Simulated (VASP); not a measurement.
# MgS (F-43m) in VASP: relaxation of cell and atoms with r2SCAN

Aim: the relaxation of cell and atoms of MgS with r2SCAN.

Program: VASP 6.6.1. These are calculated values, not measurements. Logs are shortened: lines on timing, memory, paths and dates and some standing lists are left out, and cuts for length are marked.

### Step 1. The cell of the first run

Symmetry: F-43m, No. 216, cubic system. Conventional cell: a = 5.620 Å, b = 5.620 Å, c = 5.620 Å, α = 90.00°, β = 90.00°, γ = 90.00°. Within 3.2 Å of Mg (site symmetry -43m) lie 4 S at 2.43 Å. S (site symmetry -43m) has 4 Mg at 2.43 Å within 3.2 Å.

### Step 2. Relaxation of cell and atoms, r2SCAN

Input file POSCAR:

```
MgS
1.0
    0.0000000000      2.8100000000      2.8100000000
    2.8100000000      0.0000000000      2.8100000000
    2.8100000000      2.8100000000      0.0000000000
Mg S
1 1
Direct
    0.0000000000      0.0000000000      0.0000000000
    0.2500000000      0.2500000000      0.2500000000
```

Input file INCAR.step1:

```
SYSTEM = MgS
PREC = Accurate
ENCUT = 660
ISMEAR = 0
SIGMA = 0.02
LREAL = .FALSE.
LASPH = .TRUE.
NELM = 120
GGA = PE
ALGO = Normal
EDIFF = 1E-5
LWAVE = .TRUE.
LCHARG = .FALSE.
GGA_COMPAT = .FALSE.
IBRION = 2
ISIF = 3
EDIFFG = -0.005
NELMIN = 4
NSW = 100
```

Input file INCAR.step2:

```
SYSTEM = MgS
PREC = Accurate
ENCUT = 660
EDIFF = 1E-7
ISMEAR = 0
SIGMA = 0.02
LREAL = .FALSE.
LASPH = .TRUE.
NELM = 120
ALGO = Normal
ISIF = 3
LWAVE = .FALSE.
LCHARG = .FALSE.
METAGGA = R2SCAN
LMIXTAU = .TRUE.
IBRION = 2
NSW = 100
EDIFFG = -0.002
ISTART = 1
GGA_COMPAT = .FALSE.
NELMIN = 4
```

Input file KPOINTS:

```
regular mesh
0
G
  6 6 6
  0 0 0
```

Potentials or basis: VASP PAW PBE potentials, release 64 (Mg, S).

Command:

```console
> cat potpaw_PBE.64/Mg/POTCAR potpaw_PBE.64/S/POTCAR > POTCAR
> cp INCAR.step1 INCAR
> mpirun -np 1 vasp_std > vasp.out
> cp INCAR.step2 INCAR
> mpirun -np 1 vasp_std > vasp.out
```

OUTCAR:

```text
SYSTEM = MgS
   PREC = Accurate
   ENCUT = 660
   EDIFF = 1E-7
   ISMEAR = 0
   LREAL = .FALSE.
   LASPH = .TRUE.
   NELM = 120
   ISIF = 3
   METAGGA = R2SCAN
   IBRION = 2
   NSW = 100
   EDIFFG = -0.002
   ISTART = 1
   NELMIN = 4

 ion  position               nearest neighbor table
   1  0.000  0.000  0.000-   2 2.43   2 2.43   2 2.43   2 2.43
   2  0.250  0.250  0.250-   1 2.43   1 2.43   1 2.43   1 2.43

  LATTYP: Found a face centered cubic cell.
 ALAT       =     5.6200000000

  Lattice vectors:

 A1 = (   0.0000000000,   2.8100000000,   2.8100000000)
 A2 = (   2.8100000000,   0.0000000000,   2.8100000000)
 A3 = (   2.8100000000,   2.8100000000,   0.0000000000)

Analysis of symmetry for initial positions (statically):
=====================================================================
 Subroutine PRICEL returns:
 Original cell was already a primitive cell.

 Routine SETGRP: Setting up the symmetry group for a
 face centered cubic supercell.

 Subroutine GETGRP returns: Found 24 space group operations
 (whereof 24 operations were pure point group operations)
 out of a pool of 48 trial point group operations.

The static configuration has the point symmetry T_d .

Analysis of symmetry for dynamics (positions and initial velocities):
=====================================================================
 Subroutine PRICEL returns:
 Original cell was already a primitive cell.

 Routine SETGRP: Setting up the symmetry group for a
 face centered cubic supercell.

 Subroutine GETGRP returns: Found 24 space group operations
 (whereof 24 operations were pure point group operations)
 out of a pool of 48 trial point group operations.

The dynamic configuration has the point symmetry T_d .

 Subroutine INISYM returns: Found 24 space group operations
 (whereof 24 operations are pure point group operations),
 and found     1 'primitive' translations

----------------------------------------------------------------------------------------

                                     Primitive cell

  volume of cell :      44.3761

  direct lattice vectors                    reciprocal lattice vectors
     0.000000000  2.810000000  2.810000000    -0.177935943  0.177935943  0.177935943
     2.810000000  0.000000000  2.810000000     0.177935943 -0.177935943  0.177935943
     2.810000000  2.810000000  0.000000000     0.177935943  0.177935943 -0.177935943

  length of vectors
[... 65 lines left out ...]
   ISTART =      1    job   : 0-new  1-cont  2-samecut
   ICHARG =      0    charge: 1-file 2-atom 10-const
   ISPIN  =      1    spin polarized calculation?
   LNONCOLLINEAR =      F non collinear calculations
   LSORBIT =      F    spin-orbit coupling
   LASPH  =      T    aspherical Exc in radial PAW
   ENCUT  =  660.0 eV  48.51 Ry    6.96 a.u.   8.32  8.32  8.32*2*pi/ulx,y,z
   NELM   =    120;   NELMIN=  4; NELMDL=  0     # of ELM steps
   EDIFF  = 0.1E-06   stopping-criterion for ELM
   LREAL  =      F    real-space projection
   EDIFFG = -.2E-02   stopping-criterion for IOM
   NSW    =    100    number of steps for IOM
   IBRION =      2    ionic relax: 0-MD 1-quasi-New 2-CG
   NFREE  =      1    steps in history (QN), initial steepest desc. (CG)
   ISIF   =      3    stress and relaxation
   ISYM   =      2    0-nonsym 1-usesym 2-fastsym
   POTIM  = 0.5000    time-step for ionic-motion
   TEBEG  =    0.0;   TEEND  =   0.0 temperature during run
   PSTRESS=    0.0 pullay stress
   NELECT =       8.0000    total number of electrons
   NUPDOWN=      -1.0000    fix difference up-down
   EMIN   =  10.00;   EMAX   =-10.00  energy-range for DOS
   EFERMI =   0.00;   METHOD = LEGACY
   ISMEAR =     0;   SIGMA  =   0.02  broadening in eV -4-tet -1-fermi 0-gaus
   EFERMI_NEDOS =   21; number of points for ismear=-14 and -15
   IALGO  =     38    algorithm
   IMIX   =      4    mixing-type and parameters
     AMIX     =   0.40;   BMIX     =  1.00
     AMIX_MAG =   1.60;   BMIX_MAG =  1.00
  volume/ion in A,a.u.               =      22.19       149.73
  Fermi-wavevector in a.u.,A,eV,Ry     =   0.924816  1.747648 11.636845  0.855284
  Thomas-Fermi vector in A             =   2.050602
   LORBIT       =      0    0 simple, 1 ext, 2 COOP (PROOUT), +10 PAW based schemes
   METAGGA = R2SCAN    functional components
   LHFCALC =     F    Hartree Fock is set to
   AEXX    =    0.0000 exact exchange contribution
   IVDW    =     0    specifies the selected vdW correction
   LEPSILON=     F    determine dielectric tensor
   LRPA    =     F    only Hartree local field effects (RPA)
 conjugate gradient relaxation of ions
 non-spin polarized calculation
 Gauss-broadening in eV      SIGMA  =   0.02
  energy-cutoff  :      660.00
  volume of cell :       44.38
 maximum number of plane-waves:      1724
 NGX is ok and might be reduce to    36

--------------------------------------- Ionic step        1  -------------------------------------------

 number of electron       8.0000000 magnetization

 Free energy of the ion-electron system (eV)
  ---------------------------------------------------
  ext. energy  EPLUGINS =         0.00000000
  ---------------------------------------------------
  free energy    TOTEN  =       -15.44830165 eV

  energy without entropy =      -15.44830165  energy(sigma->0) =      -15.44830165

------------------------ aborting loop because EDIFF is reached ----------------------------------------

  FORCE on cell =-STRESS in cart. coord.  units (eV):
  Direction    XX          YY          ZZ          XY          YZ          ZX
  --------------------------------------------------------------------------------------
  -------------------------------------------------------------------------------------
  Total        0.3159242      0.3159242      0.3159242     -0.0000000      0.0000000     -0.0000000
  in kB       11.4062913     11.4062913     11.4062913     -0.0000000      0.0000000     -0.0000000
  external PRESSURE =      11.4062913 kB  Pullay stress =       0.0000000 kB
[... 59 lines left out ...]
--------------------------------------- Ionic step        3  -------------------------------------------

 number of electron       8.0000000 magnetization

 Free energy of the ion-electron system (eV)
  ---------------------------------------------------
  ext. energy  EPLUGINS =         0.00000000
  ---------------------------------------------------
  free energy    TOTEN  =       -15.45110748 eV

  energy without entropy =      -15.45110748  energy(sigma->0) =      -15.45110748

 E-fermi :   0.9420     XC(G=0):  -8.7929

 val. band max:        0.7956022104   @ k =   0.0000   0.0000   0.0000
 cond. band min:       4.9477370930   @ k =   0.0000   0.0000   0.0000
 fundamental gap:      4.1521348826
 Fermi energy:         0.9419805217

 k-point     1 :       0.0000    0.0000    0.0000
  band No.  band energies     occupation
      1     -10.9577      2.00000
      2       0.7956      2.00000
      3       0.7956      2.00000
      4       0.7956      2.00000
      5       4.9477      0.00000
      6       9.4004      0.00000
      7       9.4004      0.00000
      8       9.4004      0.00000
[... 192 lines left out ...]
  FREE ENERGIE OF THE ION-ELECTRON SYSTEM (eV)
  ---------------------------------------------------
  free  energy   TOTEN  =       -15.4511074800 eV

  energy  without entropy=      -15.4511074800  energy(sigma->0) =      -15.45110748

 reached required accuracy - stopping structural energy minimisation
```

OSZICAR.step1:

```text
N       E                     dE             d eps       ncg     rms          rms(c)
DAV:   1     0.297966100765E+02    0.29797E+02   -0.39416E+03   256   0.960E+02
DAV:   2    -0.724029382009E+01   -0.37037E+02   -0.36601E+02   328   0.112E+02
DAV:   3    -0.896791184781E+01   -0.17276E+01   -0.17276E+01   336   0.332E+01
DAV:   4    -0.897473918234E+01   -0.68273E-02   -0.68273E-02   424   0.249E+00
[... 16 lines left out ...]
       N       E                     dE             d eps       ncg     rms          rms(c)
DAV:   1    -0.847450152891E+01   -0.20808E-02   -0.33107E-02   256   0.117E+00    0.298E-01
DAV:   2    -0.847298883081E+01    0.15127E-02   -0.47925E-03   256   0.350E-01    0.968E-02
DAV:   3    -0.847285191363E+01    0.13692E-03   -0.81124E-04   280   0.155E-01    0.749E-02
DAV:   4    -0.847285084329E+01    0.10703E-05   -0.58570E-06   256   0.219E-02
   3 F= -.84728508E+01 E0= -.84728508E+01  d E =-.124221E-01
```

It took 4.4 min on 1 thread of Intel Xeon 8481C, shared host; peak memory 0.22 GiB.

Results:

* Free energy: -15.4511 eV
* Relaxed volume: 22.59 Å³/atom
* Relaxed cell: a = 3.998 Å, b = 3.998 Å, c = 3.998 Å, α = 60.00°, β = 60.00°, γ = 60.00°
* Space group after relaxing (to 0.1 Å): F-43m (No. 216)
* Energy gained by relaxing: 1.4 meV/atom
* Ionic steps: 3
* Pressure after relaxing: 0.0 GPa
* Band gap on the k mesh: 4.15 eV

The path:
```tsv
step	energy change (eV)	largest force (eV/Å)	pressure (GPa)	volume (Å³)
1	0.0000	0.0000	1.14	44.38
2	-0.0026	0.0000	-0.28	45.40
3	-0.0028	0.0000	0.00	45.18
```

Final structure:
```
Mg S
1.0
     0.00000    2.82687    2.82687
     2.82687    0.00000    2.82687
     2.82687    2.82687    0.00000
Mg S
1 1
Direct
  0.00000 0.00000 0.00000
  0.25000 0.25000 0.25000
```

Levels at points of the mesh, in eV from the valence-band top:
```csv
k point,band 2,band 3,band 4,band 5,band 6,band 7
"(0.00, 0.00, 0.00)",0.00,0.00,0.00,4.15,8.60,8.60
"(0.50, 0.00, 0.00)",-3.16,-0.33,-0.33,5.81,8.22,8.22
"(0.50, 0.50, 0.00)",-2.83,-1.05,-1.05,4.32,6.26,12.18
```

Caveat: the PAW data sets were made with another functional, which shifts forces and pressure a little. A k mesh can miss the band edges.
